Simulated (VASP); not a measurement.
# Cs2AgMoF6 (Fm-3m) in VASP: single point with PBE+U

Aim: the single point of Cs2AgMoF6 with PBE+U.

Program: VASP 6.6.1. These are calculated values, not measurements. Logs are shortened: lines on timing, memory, paths and dates and some standing lists are left out, and cuts for length are marked.

## 1. The cell of the first run

Symmetry: Fm-3m, No. 225, cubic system. The conventional cell has a = 9.193 Å, b = 9.193 Å, c = 9.193 Å, α = 90.00°, β = 90.00°, γ = 90.00°. Within 4.3 Å of Cs (site symmetry -43m) lie 12 F at 3.26 Å and 4 Ag at 3.98 Å and 4 Mo at 3.98 Å. Ag (site symmetry m-3m) has 6 F at 2.50 Å within 3.3 Å. Mo (site symmetry m-3m) has 6 F at 2.09 Å within 2.8 Å. Within 2.8 Å of F (site symmetry 4mm) lie 1 Mo at 2.09 Å and 1 Ag at 2.50 Å.

## 2. Single point, PBE+U, collinear spin

Input file INCAR:

```
SYSTEM = Cs2AgMoF6
PREC = Accurate
ENCUT = 600
EDIFF = 1E-6
ISMEAR = 0
SIGMA = 0.02
LREAL = .False.
LASPH = .True.
NELM = 200
ALGO = Normal
ISIF = 2
LWAVE = .False.
LCHARG = .False.
ISPIN = 2
MAGMOM = 0 0 0 1.95 0 0 0 0 0 0
LORBIT = 11
LMAXMIX = 4
LDAU = .True.
LDAUTYPE = 2
LDAUL = -1 -1 2 -1
LDAUU = 0 0 4.38 0
LDAUJ = 0 0 0 0
LDAUPRINT = 1
GGA = PE
NBANDS = 58
GGA_COMPAT = .False.
```

Input file KPOINTS:

```
Automatic mesh
0
Gamma
  4 4 4
  0 0 0
```

Input file POSCAR:

```
Cs2AgMoF6
1.0
    0.0000000000      4.5963948480      4.5963948480
    4.5963948480      0.0000000000      4.5963948480
    4.5963948480      4.5963948480      0.0000000000
Cs Ag Mo F
2 1 1 6
Direct
    0.2500000000      0.2500000000      0.2500000000
    0.7500000000      0.7500000000      0.7500000000
    0.5000000000      0.5000000000      0.5000000000
    0.0000000000      0.0000000000      0.0000000000
    0.2277243390      0.2277243390      0.7722756610
    0.2277243390      0.7722756610      0.7722756610
    0.7722756610      0.7722756610      0.2277243390
    0.2277243390      0.7722756610      0.2277243390
    0.7722756610      0.2277243390      0.7722756610
    0.7722756610      0.2277243390      0.2277243390
```

Potentials or basis: VASP PAW PBE potentials, release 64 (Cs_sv, Ag, Mo_sv, F).

Launch:

```bash
$ cat potpaw_PBE.64/Cs_sv/POTCAR potpaw_PBE.64/Ag/POTCAR potpaw_PBE.64/Mo_sv/POTCAR potpaw_PBE.64/F/POTCAR > POTCAR
$ mpirun -np 1 vasp_std > vasp.out
```

OUTCAR:

```text
SYSTEM = Cs2AgMoF6
   PREC = Accurate
   ENCUT = 600
   EDIFF = 1E-6
   ISMEAR = 0
   LREAL = .False.
   LASPH = .True.
   NELM = 200
   ISIF = 2
   ISPIN = 2
   LORBIT = 11
   GGA = PE

 ion  position               nearest neighbor table
   1  0.250  0.250  0.250-
   2  0.750  0.750  0.750-
   3  0.500  0.500  0.500-   5 2.50   6 2.50   7 2.50   8 2.50   9 2.50  10 2.50
   4  0.000  0.000  0.000-   5 2.09   6 2.09   7 2.09   8 2.09   9 2.09  10 2.09
   5  0.228  0.228  0.772-   4 2.09   3 2.50
   6  0.228  0.772  0.772-   4 2.09   3 2.50
   7  0.772  0.772  0.228-   4 2.09   3 2.50
   8  0.228  0.772  0.228-   4 2.09   3 2.50
   9  0.772  0.228  0.772-   4 2.09   3 2.50
  10  0.772  0.228  0.228-   4 2.09   3 2.50

  LATTYP: Found a face centered cubic cell.
 ALAT       =     9.1927896960

  Lattice vectors:

 A1 = (   0.0000000000,   4.5963948480,   4.5963948480)
 A2 = (   4.5963948480,   0.0000000000,   4.5963948480)
 A3 = (   4.5963948480,   4.5963948480,   0.0000000000)

Analysis of symmetry for initial positions (statically):
=====================================================================
 Subroutine PRICEL returns:
 Original cell was already a primitive cell.

 Routine SETGRP: Setting up the symmetry group for a
 face centered cubic supercell.

 Subroutine GETGRP returns: Found 48 space group operations
 (whereof 48 operations were pure point group operations)
 out of a pool of 48 trial point group operations.

The static configuration has the point symmetry O_h .

Analysis of symmetry for dynamics (positions and initial velocities):
=====================================================================
 Subroutine PRICEL returns:
 Original cell was already a primitive cell.

 Routine SETGRP: Setting up the symmetry group for a
 face centered cubic supercell.

 Subroutine GETGRP returns: Found 48 space group operations
 (whereof 48 operations were pure point group operations)
 out of a pool of 48 trial point group operations.

The dynamic configuration has the point symmetry O_h .

Analysis of structural, dynamic, and magnetic symmetry:
=====================================================================
 Subroutine PRICEL returns:
 Original cell was already a primitive cell.

 Routine SETGRP: Setting up the symmetry group for a
 face centered cubic supercell.

 Subroutine GETGRP returns: Found 48 space group operations
 (whereof 48 operations were pure point group operations)
 out of a pool of 48 trial point group operations.

The overall configuration has the point symmetry O_h .

 Subroutine INISYM returns: Found 48 space group operations
 (whereof 48 operations are pure point group operations),
 and found     1 'primitive' translations

----------------------------------------------------------------------------------------

                                     Primitive cell

  volume of cell :     194.2146

  direct lattice vectors                    reciprocal lattice vectors
     0.000000000  4.596394848  4.596394848    -0.108780907  0.108780907  0.108780907
     4.596394848  0.000000000  4.596394848     0.108780907 -0.108780907  0.108780907
     4.596394848  4.596394848  0.000000000     0.108780907  0.108780907 -0.108780907

  length of vectors
     6.500283932  6.500283932  6.500283932     0.188414058  0.188414058  0.188414058

  position of ions in fractional coordinates (direct lattice)
     0.250000000  0.250000000  0.250000000
     0.750000000  0.750000000  0.750000000
     0.500000000  0.500000000  0.500000000
     0.000000000  0.000000000  0.000000000
     0.227724339  0.227724339  0.772275661
     0.227724339  0.772275661  0.772275661
     0.772275661  0.772275661  0.227724339
     0.227724339  0.772275661  0.227724339
     0.772275661  0.227724339  0.772275661
     0.772275661  0.227724339  0.227724339

  ion indices of the primitive-cell ions
   primitive index   ion index
                 1           1
                 2           2
                 3           3
                 4           4
                 5           5
                 6           6
                 7           7
                 8           8
                 9           9
                10          10

----------------------------------------------------------------------------------------
[... 65 lines left out ...]
   NUPDOWN=      -1.0000    fix difference up-down
   EMIN   =  10.00;   EMAX   =-10.00  energy-range for DOS
   EFERMI =   0.00;   METHOD = LEGACY
   ISMEAR =     0;   SIGMA  =   0.02  broadening in eV -4-tet -1-fermi 0-gaus
   EFERMI_NEDOS =   21; number of points for ismear=-14 and -15
   IALGO  =     38    algorithm
   IMIX   =      4    mixing-type and parameters
     AMIX     =   0.40;   BMIX     =  1.00
     AMIX_MAG =   1.60;   BMIX_MAG =  1.00
  volume/ion in A,a.u.               =      19.42       131.06
  Fermi-wavevector in a.u.,A,eV,Ry     =   1.242950  2.348836 21.019992  1.544926
  Thomas-Fermi vector in A             =   2.377283
   LORBIT       =     11    0 simple, 1 ext, 2 COOP (PROOUT), +10 PAW based schemes
 LDA+U is selected, type is set to LDAUTYPE =  2
   angular momentum for each species LDAUL =    -1   -1    2   -1
   U (eV)           for each species LDAUU =   0.0  0.0  4.4  0.0
   J (eV)           for each species LDAUJ =   0.0  0.0  0.0  0.0
   GGA     = PE    functional components
   LHFCALC =     F    Hartree Fock is set to
   AEXX    =    0.0000 exact exchange contribution
   IVDW    =     0    specifies the selected vdW correction
   LEPSILON=     F    determine dielectric tensor
   LRPA    =     F    only Hartree local field effects (RPA)
 spin polarized calculation
 Gauss-broadening in eV      SIGMA  =   0.02
  energy-cutoff  :      600.00
  volume of cell :      194.21
 maximum number of plane-waves:      6479
 NGX is ok and might be reduce to    54

atom =   4  type =  3  l = 2

 onsite density matrix

spin component  1

  0.9181  0.0000  0.0000  0.0000 -0.0000
  0.0000  0.9181  0.0000 -0.0000  0.0000
  0.0000  0.0000  0.2110 -0.0000  0.0000
  0.0000 -0.0000 -0.0000  0.9181 -0.0000
 -0.0000  0.0000  0.0000 -0.0000  0.2110

spin component  2

  0.0482 -0.0000 -0.0000 -0.0000  0.0000
 -0.0000  0.0482 -0.0000  0.0000 -0.0000
 -0.0000 -0.0000  0.1736  0.0000 -0.0000
 -0.0000  0.0000  0.0000  0.0482 -0.0000
  0.0000 -0.0000 -0.0000 -0.0000  0.1736

 occupancies and eigenvectors

  o =  0.0482  v =  0.0000  0.0000  0.0000  0.0000  0.0000  1.0000  0.0000  0.0000  0.0000  0.0000      0.0000  0.0000  0.0000  0.0000  0.0000  0.0000  0.0000  0.0000  0.0000  0.0000
  o =  0.0482  v =  0.0000  0.0000  0.0000  0.0000  0.0000  0.0000  0.9959 -0.0000  0.0901  0.0000      0.0000  0.0000  0.0000  0.0000  0.0000  0.0000  0.0000  0.0000  0.0000  0.0000
  o =  0.0482  v =  0.0000  0.0000  0.0000  0.0000  0.0000  0.0000  0.0901 -0.0000 -0.9959 -0.0000      0.0000  0.0000  0.0000  0.0000  0.0000  0.0000  0.0000  0.0000  0.0000  0.0000
  o =  0.1736  v =  0.0000  0.0000  0.0000  0.0000  0.0000  0.0000  0.0000 -0.0564  0.0000 -0.9984      0.0000  0.0000  0.0000  0.0000  0.0000  0.0000  0.0000  0.0000  0.0000  0.0000
  o =  0.1736  v =  0.0000  0.0000  0.0000  0.0000  0.0000  0.0000 -0.0000  0.9984  0.0000 -0.0564      0.0000  0.0000  0.0000  0.0000  0.0000  0.0000  0.0000  0.0000  0.0000  0.0000
  o =  0.2110  v =  0.0000 -0.0000 -0.0362  0.0000  0.9993  0.0000  0.0000  0.0000  0.0000  0.0000      0.0000  0.0000  0.0000  0.0000  0.0000  0.0000  0.0000  0.0000  0.0000  0.0000
  o =  0.2110  v =  0.0000  0.0000 -0.9993  0.0000 -0.0362  0.0000  0.0000  0.0000  0.0000  0.0000      0.0000  0.0000  0.0000  0.0000  0.0000  0.0000  0.0000  0.0000  0.0000  0.0000
  o =  0.9181  v =  1.0000  0.0000  0.0000  0.0000  0.0000  0.0000  0.0000  0.0000  0.0000  0.0000      0.0000  0.0000  0.0000  0.0000  0.0000  0.0000  0.0000  0.0000  0.0000  0.0000
  o =  0.9181  v =  0.0000  0.1523  0.0000  0.9883 -0.0000  0.0000  0.0000  0.0000  0.0000  0.0000      0.0000  0.0000  0.0000  0.0000  0.0000  0.0000  0.0000  0.0000  0.0000  0.0000
  o =  0.9181  v =  0.0000  0.9883 -0.0000 -0.1523 -0.0000  0.0000  0.0000  0.0000  0.0000  0.0000      0.0000  0.0000  0.0000  0.0000  0.0000  0.0000  0.0000  0.0000  0.0000  0.0000

 number of electron      85.0000005 magnetization       3.0000234

 Free energy of the ion-electron system (eV)
  ---------------------------------------------------
  ext. energy  EPLUGINS =         0.00000000
  ---------------------------------------------------
  free energy    TOTEN  =       -46.59190446 eV

  energy without entropy =      -46.59190446  energy(sigma->0) =      -46.59190446

 E-fermi :   1.4057     XC(G=0):  -9.1084

 val. band max:        1.1679987029   @ k =   0.0000   0.0000   0.0000
 cond. band min:       3.9209862144   @ k =   0.0000   0.0000   0.0000
 fundamental gap:      2.7529875115
 Fermi energy:         1.4057209316

 spin component 1

 k-point     1 :       0.0000    0.0000    0.0000
  band No.  band energies     occupation
      1     -59.7856      1.00000
      2     -33.9851      1.00000
      3     -33.9851      1.00000
      4     -33.9850      1.00000
      5     -20.9614      1.00000
      6     -20.7075      1.00000
[... 445 lines left out ...]
     53       9.0496      0.00000
     54       9.4409      0.00000
 Fermi energy:         1.4057209316

 spin component 2

 k-point     1 :       0.0000    0.0000    0.0000
  band No.  band energies     occupation
      1     -57.9746      1.00000
      2     -32.0030      1.00000
      3     -32.0030      1.00000
      4     -32.0030      1.00000
      5     -20.9097      1.00000
      6     -20.6573      1.00000
[... 445 lines left out ...]
     53       9.3072      0.00000
     54       9.4988      0.00000
 [bands above 54 left out]

------------------------ aborting loop because EDIFF is reached ----------------------------------------

  FORCE on cell =-STRESS in cart. coord.  units (eV):
  Direction    XX          YY          ZZ          XY          YZ          ZX
  --------------------------------------------------------------------------------------
  -------------------------------------------------------------------------------------
  Total        0.5020433      0.5020433      0.5020433     -0.0000000      0.0000000     -0.0000000
  in kB        4.1416155      4.1416155      4.1416155     -0.0000000      0.0000000     -0.0000000
  external PRESSURE =       4.1416155 kB  Pullay stress =       0.0000000 kB

 VOLUME and BASIS-vectors are now :
 -----------------------------------------------------------------------------
  energy-cutoff  :      600.00
  volume of cell :      194.21
      direct lattice vectors                 reciprocal lattice vectors
     0.000000000  4.596394848  4.596394848    -0.108780907  0.108780907  0.108780907
     4.596394848  0.000000000  4.596394848     0.108780907 -0.108780907  0.108780907
     4.596394848  4.596394848  0.000000000     0.108780907  0.108780907 -0.108780907

 POSITION                                       TOTAL-FORCE (eV/Angst)
 -----------------------------------------------------------------------------------
      2.29820      2.29820      2.29820         0.000000     -0.000000     -0.000000
      6.89459      6.89459      6.89459         0.000000      0.000000     -0.000000
      4.59639      4.59639      4.59639         0.000000     -0.000000      0.000000
      0.00000      0.00000      0.00000         0.000000      0.000000      0.000000
      4.59639      4.59639      2.09342         0.000000      0.000000      0.170552
      7.09937      4.59639      4.59639        -0.170552      0.000000      0.000000
      4.59639      4.59639      7.09937         0.000000      0.000000     -0.170552
      4.59639      2.09342      4.59639         0.000000      0.170552      0.000000
      4.59639      7.09937      4.59639         0.000000     -0.170552      0.000000
      2.09342      4.59639      4.59639         0.170552      0.000000      0.000000
 -----------------------------------------------------------------------------------
    total drift:                                0.000000      0.000000      0.000000

  FREE ENERGIE OF THE ION-ELECTRON SYSTEM (eV)
  ---------------------------------------------------
  free  energy   TOTEN  =       -46.5919044625 eV

  energy  without entropy=      -46.5919044625  energy(sigma->0) =      -46.59190446

 total charge

# of ion       s       p       d       tot
------------------------------------------
    1        1.832   4.720   0.022   6.573
    2        1.832   4.720   0.022   6.573
    3        0.108   0.085   9.438   9.632
    4        2.204   6.138   3.628  11.970
    5        1.730   4.349   0.000   6.078
    6        1.730   4.349   0.000   6.078
    7        1.730   4.349   0.000   6.078
    8        1.730   4.349   0.000   6.078
    9        1.730   4.349   0.000   6.078
   10        1.730   4.349   0.000   6.078
--------------------------------------------------
tot         16.353  41.753  13.110  71.217

 magnetization (x)

# of ion       s       p       d       tot
------------------------------------------
    1       -0.000  -0.000   0.000  -0.000
    2       -0.000  -0.000   0.000  -0.000
    3       -0.001  -0.001  -0.002  -0.004
    4        0.020   0.020   2.669   2.709
    5        0.000   0.022   0.000   0.022
    6        0.000   0.022   0.000   0.022
    7        0.000   0.022   0.000   0.022
    8        0.000   0.022   0.000   0.022
    9        0.000   0.022   0.000   0.022
   10        0.000   0.022   0.000   0.022
--------------------------------------------------
tot          0.019   0.151   2.667   2.837
```

Run time: 5.9 min. Hardware: 1 thread of Intel Xeon 8481C, shared host; peak memory 0.61 GiB.

What came out:

* Free energy: -46.5919 eV
* Pressure: 0.4 GPa
* Largest force: 0.171 eV/Å
* Band gap on the k mesh: 2.75 eV
* Net moment: 3.00 μB per cell
* Site moments: Cs -0.00; Ag -0.00; Mo +2.71; F +0.02 μB
* Valence electrons inside the program's atomic spheres: Cs 6.57; Ag 9.63; Mo 11.97; F 6.08

Forces in eV/Å, atoms in the order of the input:
```
Cs   0.000  0.000  0.000
Cs   0.000  0.000  0.000
Ag   0.000  0.000  0.000
Mo   0.000  0.000  0.000
F    0.000  0.000  0.171
F   -0.171  0.000  0.000
F    0.000  0.000 -0.171
F    0.000  0.171  0.000
F    0.000 -0.171  0.000
F    0.171  0.000  0.000
```

Levels at points of the mesh, in eV from the valence-band top:
Spin up:
```
           k point  band 42  band 43  band 44  band 45  band 46  band 47
(0.00, 0.00, 0.00)     0.00     0.00     0.00     2.75     5.29     5.29
(0.50, 0.00, 0.00)    -0.12    -0.08    -0.08     3.85     5.00     5.00
(0.50, 0.50, 0.00)    -0.06    -0.03    -0.03     3.08     5.49     5.84
```
Spin down:
```csv
k point,band 39,band 40,band 41,band 42,band 43,band 44
"(0.00, 0.00, 0.00)",-1.43,-0.91,-0.91,2.89,5.05,5.05
"(0.50, 0.00, 0.00)",-1.35,-0.67,-0.67,3.87,5.03,5.03
"(0.50, 0.50, 0.00)",-1.29,-0.90,-0.89,3.40,5.13,5.16
```

Eigenvalues of the final occupation matrices:
| site | spin | trace | eigenvalues |
| --- | --- | --- | --- |
| site 4 d | 1 | 3.18 | 0.21 0.21 0.92 0.92 0.92 |
| site 4 d | 2 | 0.49 | 0.05 0.05 0.05 0.17 0.17 |

Caveat: spin-orbit coupling is left out, which moves the levels of the heavy elements.
